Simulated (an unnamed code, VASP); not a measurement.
Two plane-wave programs on BaTiO3

The input POSCAR:

```
BaTiO3
1.0
    4.1124670000      0.0000000000      0.0000000000
    0.0000000000      4.1124670000      0.0000000000
    0.0000000000      0.0000000000      5.0356130000
Ba Ti O
1 1 3
Direct
    0.0000000000      0.0000000000      0.0000000000
    0.5000000000      0.5000000000      0.5000000000
    0.0000000000      0.5000000000      0.5000000000
    0.5000000000      0.0000000000      0.5000000000
    0.0000000000      0.0000000000      0.5000000000
```

File INCAR.step1:

```
SYSTEM = BaTiO3
PREC = Accurate
ENCUT = 660
ISMEAR = -1
SIGMA = 0.05
LREAL = .FALSE.
LASPH = .TRUE.
NELM = 120
NBANDS = 28
GGA = PE
ALGO = Normal
EDIFF = 1E-5
LWAVE = .TRUE.
LCHARG = .FALSE.
GGA_COMPAT = .FALSE.
```

File INCAR.step2:

```
SYSTEM = BaTiO3
PREC = Accurate
ENCUT = 660
EDIFF = 1E-6
ISMEAR = -1
SIGMA = 0.05
LREAL = .FALSE.
LASPH = .TRUE.
NELM = 120
ALGO = Normal
ISIF = 2
LWAVE = .FALSE.
LCHARG = .FALSE.
METAGGA = R2SCAN
LMIXTAU = .TRUE.
NBANDS = 28
ISTART = 1
GGA_COMPAT = .FALSE.
```

The input KPOINTS:

```
Automatic mesh
0
G
  6 6 4
  0 0 0
```

Input for the unnamed code:

```yaml
crystal:
  lattice:
    - [4.112467, 0.0, 0.0]
    - [0.0, 4.112467, 0.0]
    - [0.0, 0.0, 5.035613]
  atoms:
    - { symbol: Ba, position: [0.0, 0.0, 0.0] }
    - { symbol: Ti, position: [0.5, 0.5, 0.5] }
    - { symbol: O, position: [0.0, 0.5, 0.5] }
    - { symbol: O, position: [0.5, 0.0, 0.5] }
    - { symbol: O, position: [0.0, 0.0, 0.5] }
basis:
  ecutwfc: 625.861883657724
kpoints:
  mp_grid:
    grid: [6, 6, 4]
hamiltonian:
  xc: r2scan
scf:
  occupations:
    method: fermi_dirac
    width: 0.05
output:
  stress: true
```

Alike in both runs: task single point; functional r2SCAN; k mesh 6 × 6 × 4; occupations fermi-dirac, width 0.05 eV; no spin polarisation.

```csv
,VASP,unnamed code
version,VASP 6.6.1,unnamed code
potentials or method,"VASP PAW PBE potentials, release 64 (Ba_sv, Ti_sv, O), cutoff 660 eV","plane waves, PAW"
valence electrons in the cell,40,40
```

|  | VASP | unnamed code | unnamed code less VASP |
| --- | --- | --- | --- |
| pressure (GPa) | -2.1 | -3.1 | -1.04 |
| traceless stress, the component that is largest in VASP (GPa) | 0.54 | -0.92 | -1.460 |

VASP's potentials were made for PBE, not for r2SCAN. With one functional, cell and mesh, what is left measures potentials, basis and numerics.

Neither program's run includes spin-orbit coupling.
